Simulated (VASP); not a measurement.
Crystal: ZrO2.

```
Zr O
1.0
     0.00000    2.54471    2.54471
     2.54471    0.00000    2.54471
     2.54471    2.54471    0.00000
Zr O
1 2
Direct
  0.00000 0.00000 0.00000
  0.25000 0.25000 0.25000
  0.75000 0.75000 0.75000
```

Base run:

| Quantity | Value |
| --- | --- |
| Program | VASP 6.6.1 |
| Functional | PBE |
| Potentials or basis | VASP PAW PBE potentials, release 64 (Zr_sv, O) |
| Cutoff | 600 eV |
| k mesh | 8 × 8 × 8 |
| Occupations | fermi-dirac, width 0.02 eV |
| Spin | no spin polarisation |

Its results: band gap on the k mesh 3.36 eV (least direct gap 3.80 eV); pressure 3.9 GPa.

**Question.** The run is repeated on the same cell with these changes: functional from PBE to r2SCAN; cutoff from 600 eV to 660 eV; occupations from fermi-dirac, width 0.02 eV to gaussian, width 0.01 eV. What comes out?

**Answer.** Band gap on the k mesh 3.87 eV (least direct gap 4.28 eV); pressure 0.0 GPa.

Caveats: the cell stands under pressure (at least some runs); the PAW data sets were made with another functional, which shifts forces and pressure a little (at least some runs).

A k mesh can miss the band edges.

Wall times with 3 atoms in the input: PBE single point, 16 s; r2SCAN single point, 62 s. They ran on one MPI rank of AMD EPYC 9R45 (Zen 5). Launch command: `mpirun -np 1 vasp_std > vasp.out`. This isn't a like-for-like benchmark. The hosts were shared with other jobs, which can slow a run.
